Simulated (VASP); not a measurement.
# Ir4W (I4/mmm) in VASP: single point with PBE

Aim: the single point of Ir4W with PBE.

Everything below comes from runs of VASP 6.6.1. Logs are shortened: lines on timing, memory, paths and dates and some standing lists are left out, and cuts for length are marked.

## Step 1: The cell of the first run

It takes space group I4/mmm (No. 139, tetragonal). The conventional cell has a = 4.840 Å, b = 4.840 Å, c = 7.528 Å, α = 90.00°, β = 90.00°, γ = 90.00°. Ir (site symmetry 4mm) has 1 W at 2.46 Å and 5 Ir at 2.61 to 2.75 Å within 3.2 Å. Ir (site symmetry mmm) has 2 W at 2.42 Å and 4 Ir at 2.75 Å within 3.2 Å. W (site symmetry 4/mmm) has 6 Ir at 2.42 to 2.46 Å within 3.2 Å.

The cell was generated, and may not be a known phase.

## Step 2: Single point, PBE

INCAR

```
SYSTEM = Ir4W
PREC = Accurate
ENCUT = 500
EDIFF = 1E-6
ISMEAR = 0
SIGMA = 0.2
LREAL = .False.
LASPH = .True.
NELM = 120
ALGO = Normal
ISIF = 2
LWAVE = .False.
LCHARG = .False.
GGA = PE
NBANDS = 33
GGA_COMPAT = .False.
```

KPOINTS

```
Automatic mesh
0
Gamma
  5 5 5
  0 0 0
```

POSCAR

```
Ir4W
1.0
   -2.4198871412      2.4198871412      3.7639009311
    2.4198871412     -2.4198871412      3.7639009311
    2.4198871412      2.4198871412     -3.7639009311
Ir W
4 1
Direct
    0.3265904143      0.3265904143      0.0000000000
    0.6734095857      0.6734095857      0.0000000000
    0.5000000000      0.0000000000      0.5000000000
    0.0000000000      0.5000000000      0.5000000000
    0.0000000000      0.0000000000      0.0000000000
```

Potentials or basis: VASP PAW PBE potentials, release 64 (Ir, W_sv).

Started as:

```
> cat potpaw_PBE.64/Ir/POTCAR potpaw_PBE.64/W_sv/POTCAR > POTCAR
> mpirun -np 1 vasp_std > vasp.out
```

OUTCAR:

```text
SYSTEM = Ir4W
   PREC = Accurate
   ENCUT = 500
   EDIFF = 1E-6
   ISMEAR = 0
   LREAL = .False.
   LASPH = .True.
   NELM = 120
   ISIF = 2
   GGA = PE

 ion  position               nearest neighbor table
   1  0.327  0.327  0.000-   5 2.46   2 2.61   4 2.75   3 2.75   3 2.75   4 2.75
   2  0.673  0.673  0.000-   5 2.46   1 2.61   4 2.75   3 2.75   3 2.75   4 2.75
   3  0.500  0.000  0.500-   5 2.42   5 2.42   2 2.75   2 2.75   1 2.75   1 2.75
   4  0.000  0.500  0.500-   5 2.42   5 2.42   2 2.75   2 2.75   1 2.75   1 2.75
   5  0.000  0.000  0.000-   3 2.42   4 2.42   4 2.42   3 2.42   1 2.46   2 2.46

  LATTYP: Found a body centered tetragonal cell.
 ALAT       =     4.8397742824
 C/A-ratio  =     1.5554035009

  Lattice vectors:

 A1 = (  -2.4198871412,   2.4198871412,   3.7639009311)
 A2 = (   2.4198871412,  -2.4198871412,   3.7639009311)
 A3 = (   2.4198871412,   2.4198871412,  -3.7639009311)

Analysis of symmetry for initial positions (statically):
=====================================================================
 Subroutine PRICEL returns:
 Original cell was already a primitive cell.

 Routine SETGRP: Setting up the symmetry group for a
 body centered tetragonal supercell.

 Subroutine GETGRP returns: Found 16 space group operations
 (whereof 16 operations were pure point group operations)
 out of a pool of 16 trial point group operations.

The static configuration has the point symmetry D_4h.

Analysis of symmetry for dynamics (positions and initial velocities):
=====================================================================
 Subroutine PRICEL returns:
 Original cell was already a primitive cell.

 Routine SETGRP: Setting up the symmetry group for a
 body centered tetragonal supercell.

 Subroutine GETGRP returns: Found 16 space group operations
 (whereof 16 operations were pure point group operations)
 out of a pool of 16 trial point group operations.

The dynamic configuration has the point symmetry D_4h.

 Subroutine INISYM returns: Found 16 space group operations
 (whereof 16 operations are pure point group operations),
 and found     1 'primitive' translations

----------------------------------------------------------------------------------------

                                     Primitive cell

  volume of cell :      88.1634

  direct lattice vectors                    reciprocal lattice vectors
    -2.419887141  2.419887141  3.763900931     0.000000000  0.206621206  0.132840903
     2.419887141 -2.419887141  3.763900931     0.206621206  0.000000000  0.132840903
     2.419887141  2.419887141 -3.763900931     0.206621206  0.206621206  0.000000000

  length of vectors
     5.087107014  5.087107014  5.087107014     0.245640038  0.245640038  0.292206512

  position of ions in fractional coordinates (direct lattice)
     0.326590414  0.326590414  0.000000000
     0.673409586  0.673409586  0.000000000
     0.500000000  0.000000000  0.500000000
     0.000000000  0.500000000  0.500000000
     0.000000000  0.000000000  0.000000000

  ion indices of the primitive-cell ions
   primitive index   ion index
                 1           1
                 2           2
                 3           3
                 4           4
                 5           5

----------------------------------------------------------------------------------------

 KPOINTS: Automatic mesh

Automatic generation of k-mesh.
 Grid dimensions read from file:
 generate k-points for:    5    5    5

 Generating k-lattice:

  Cartesian coordinates                     Fractional coordinates (reciprocal lattice)
     0.000000000  0.041324241  0.026568181     0.200000000  0.000000000 -0.000000000
     0.041324241  0.000000000  0.026568181     0.000000000  0.200000000 -0.000000000
     0.041324241  0.041324241  0.000000000     0.000000000  0.000000000  0.200000000

  Length of vectors
     0.049128008  0.049128008  0.058441302

  Shift w.r.t. Gamma in fractional coordinates (k-lattice)
     0.000000000  0.000000000  0.000000000

 Subroutine IBZKPT returns following result:
 ===========================================

 Found     18 irreducible k-points:

 Following reciprocal coordinates:
            Coordinates               Weight
  0.000000  0.000000  0.000000      1.000000
  0.200000  0.000000  0.000000      8.000000
  0.400000 -0.000000  0.000000      8.000000
  0.200000  0.200000  0.000000      8.000000
  0.400000  0.200000  0.000000     16.000000
 -0.400000  0.200000 -0.000000     16.000000
[... 10 lines left out ...]
 -0.400000  0.400000  0.400000      4.000000
 -0.400000 -0.400000  0.400000      2.000000
   k-points           NKPTS =     18   k-points in BZ     NKDIM =     18   number of bands    NBANDS=     33
   number of dos      NEDOS =    301   number of ions     NIONS =      5
   total plane-waves  NPLWV =  64000
   dimension x,y,z NGX =    40 NGY =   40 NGZ =   40
   dimension x,y,z NGXF=    80 NGYF=   80 NGZF=   80
   ions per type =               4   1
   NGX,Y,Z   is equivalent  to a cutoff of  13.07, 13.07, 13.07 a.u.
   NGXF,Y,Z  is equivalent  to a cutoff of  26.14, 26.14, 26.14 a.u.
 SYSTEM =  Ir4W
   PREC   = accura    normal or accurate (medium, high low for compatibility)
   ISTART =      0    job   : 0-new  1-cont  2-samecut
   ICHARG =      2    charge: 1-file 2-atom 10-const
   ISPIN  =      1    spin polarized calculation?
   LNONCOLLINEAR =      F non collinear calculations
   LSORBIT =      F    spin-orbit coupling
   LASPH  =      T    aspherical Exc in radial PAW
   ENCUT  =  500.0 eV  36.75 Ry    6.06 a.u.   9.27  9.27  9.27*2*pi/ulx,y,z
   NELM   =    120;   NELMIN=  2; NELMDL= -5     # of ELM steps
   EDIFF  = 0.1E-05   stopping-criterion for ELM
   LREAL  =      F    real-space projection
   EDIFFG = 0.1E-04   stopping-criterion for IOM
   NSW    =      0    number of steps for IOM
   IBRION =     -1    ionic relax: 0-MD 1-quasi-New 2-CG
   NFREE  =      0    steps in history (QN), initial steepest desc. (CG)
   ISIF   =      2    stress and relaxation
   ISYM   =      2    0-nonsym 1-usesym 2-fastsym
   POTIM  = 0.5000    time-step for ionic-motion
   TEBEG  =    0.0;   TEEND  =   0.0 temperature during run
   PSTRESS=    0.0 pullay stress
   NELECT =      50.0000    total number of electrons
   NUPDOWN=      -1.0000    fix difference up-down
   EMIN   =  10.00;   EMAX   =-10.00  energy-range for DOS
   EFERMI =   0.00;   METHOD = LEGACY
   ISMEAR =     0;   SIGMA  =   0.20  broadening in eV -4-tet -1-fermi 0-gaus
   EFERMI_NEDOS =   21; number of points for ismear=-14 and -15
   IALGO  =     38    algorithm
   IMIX   =      4    mixing-type and parameters
     AMIX     =   0.40;   BMIX     =  1.00
     AMIX_MAG =   1.60;   BMIX_MAG =  1.00
  volume/ion in A,a.u.               =      17.63       118.99
  Fermi-wavevector in a.u.,A,eV,Ry     =   1.355092  2.560752 24.984020  1.836274
  Thomas-Fermi vector in A             =   2.482208
   LORBIT       =      0    0 simple, 1 ext, 2 COOP (PROOUT), +10 PAW based schemes
   GGA     = PE    functional components
   LHFCALC =     F    Hartree Fock is set to
   AEXX    =    0.0000 exact exchange contribution
   IVDW    =     0    specifies the selected vdW correction
   LEPSILON=     F    determine dielectric tensor
   LRPA    =     F    only Hartree local field effects (RPA)
 non-spin polarized calculation
 Gauss-broadening in eV      SIGMA  =   0.20
  energy-cutoff  :      500.00
  volume of cell :       88.16
 maximum number of plane-waves:      2258
 NGX is ok and might be reduce to    40

 number of electron      50.0000005 magnetization

 Free energy of the ion-electron system (eV)
  ---------------------------------------------------
  ext. energy  EPLUGINS =         0.00000000
  ---------------------------------------------------
  free energy    TOTEN  =       -43.14550613 eV

  energy without entropy =      -43.05215728  energy(sigma->0) =      -43.09883170

 E-fermi :   7.4088     XC(G=0): -12.5676

 val. band max:        7.3540799714   @ k =   0.4000   0.4000   0.0000
 cond. band min:       7.4171830767   @ k =  -0.2000   0.4000   0.2000
 fundamental gap:      0.0631031054
 Fermi energy:         7.4088146614

 k-point     1 :       0.0000    0.0000    0.0000
  band No.  band energies     occupation
      1     -67.0793      2.00000
      2     -31.3990      2.00000
      3     -31.3990      2.00000
      4     -31.2728      2.00000
      5      -1.4719      2.00000
      6       1.0931      2.00000
[... 25 lines left out ...]
     32      12.4588      0.00000
     33      12.4588      0.00000

 k-point     2 :       0.2000    0.0000    0.0000
  band No.  band energies     occupation
      1     -67.0780      2.00000
      2     -31.4251      2.00000
      3     -31.3996      2.00000
      4     -31.2738      2.00000
      5      -0.9870      2.00000
      6       1.3953      2.00000
[... 25 lines left out ...]
     32      11.3800      0.00000
     33      12.9546      0.00000

 k-point     3 :       0.4000   -0.0000    0.0000
  band No.  band energies     occupation
      1     -67.0759      2.00000
      2     -31.4669      2.00000
      3     -31.4005      2.00000
      4     -31.2754      2.00000
      5       0.2121      2.00000
      6       1.4006      2.00000
[... 25 lines left out ...]
     32      10.6762      0.00000
     33      13.3072      0.00000

 k-point     4 :       0.2000    0.2000    0.0000
  band No.  band energies     occupation
      1     -67.0767      2.00000
      2     -31.4256      2.00000
      3     -31.4256      2.00000
      4     -31.2751      2.00000
      5      -0.2630      2.00000
      6       1.6757      2.00000
[... 457 lines left out ...]
     32      11.3654      0.00000
     33      11.3654      0.00000

 k-point    17 :      -0.4000    0.4000    0.4000
  band No.  band energies     occupation
      1     -67.0780      2.00000
      2     -31.4250      2.00000
      3     -31.3995      2.00000
      4     -31.2741      2.00000
      5       0.3960      2.00000
      6       0.9920      2.00000
[... 25 lines left out ...]
     32      10.5640      0.00000
     33      10.6213      0.00000

 k-point    18 :      -0.4000   -0.4000    0.4000
  band No.  band energies     occupation
      1     -67.0793      2.00000
      2     -31.3990      2.00000
      3     -31.3990      2.00000
      4     -31.2739      2.00000
      5      -0.0403      2.00000
      6       1.1678      2.00000
[... 25 lines left out ...]
     32      10.8728      0.00000
     33      10.9572      0.00000

------------------------ aborting loop because EDIFF is reached ----------------------------------------

  FORCE on cell =-STRESS in cart. coord.  units (eV):
  Direction    XX          YY          ZZ          XY          YZ          ZX
  --------------------------------------------------------------------------------------
  -------------------------------------------------------------------------------------
  Total        0.8058286      0.8058286      0.4986541     -0.0000000      0.0000000      0.0000000
  in kB       14.6441739     14.6441739      9.0619489     -0.0000000      0.0000000      0.0000000
  external PRESSURE =      12.7834322 kB  Pullay stress =       0.0000000 kB

 VOLUME and BASIS-vectors are now :
 -----------------------------------------------------------------------------
  energy-cutoff  :      500.00
  volume of cell :       88.16
      direct lattice vectors                 reciprocal lattice vectors
    -2.419887141  2.419887141  3.763900931     0.000000000  0.206621206  0.132840903
     2.419887141 -2.419887141  3.763900931     0.206621206  0.000000000  0.132840903
     2.419887141  2.419887141 -3.763900931     0.206621206  0.206621206  0.000000000

 POSITION                                       TOTAL-FORCE (eV/Angst)
 -----------------------------------------------------------------------------------
      0.00000      0.00000      2.45851         0.000000      0.000000      0.040635
      0.00000      0.00000      5.06929        -0.000000     -0.000000     -0.040635
      0.00000      2.41989      0.00000        -0.000000     -0.000000      0.000000
      2.41989      0.00000      0.00000        -0.000000     -0.000000      0.000000
      0.00000      0.00000      0.00000        -0.000000     -0.000000      0.000000
 -----------------------------------------------------------------------------------
    total drift:                                0.000000      0.000000      0.000000

  FREE ENERGIE OF THE ION-ELECTRON SYSTEM (eV)
  ---------------------------------------------------
  free  energy   TOTEN  =       -43.1455061302 eV

  energy  without entropy=      -43.0521572790  energy(sigma->0) =      -43.09883170
```

Run time: 98 s. Hardware: 1 thread of Intel Xeon (Emerald Rapids), shared host; peak memory 0.25 GiB.

Results:

```yaml
Free_energy: -43.1455 eV
Pressure: 1.3 GPa
Largest_force: 0.041 eV/Å
Band_gap_on_the_k_mesh: zero (bands 25 and 26 overlap by 0.40 eV)
```

Forces on the atoms (eV/Å):
```
Ir   0.000  0.000  0.041
Ir   0.000  0.000 -0.041
Ir   0.000  0.000  0.000
Ir   0.000  0.000  0.000
W    0.000  0.000  0.000
```

Stress tensor (GPa, compression positive):
```
1.46 0.00 0.00
0.00 1.46 0.00
0.00 0.00 0.91
```

Levels at points of the mesh, in eV from the Fermi level:
| k point | band 23 | band 24 | band 25 | band 26 | band 27 | band 28 |
| --- | --- | --- | --- | --- | --- | --- |
| (0.00, 0.00, 0.00) | -0.54 | -0.26 | -0.26 | 1.76 | 2.72 | 2.99 |

Caveat: spin-orbit coupling is left out, which moves the levels of the heavy elements.

The gap in the log of VASP goes by the Fermi energy; the results here count the filled bands.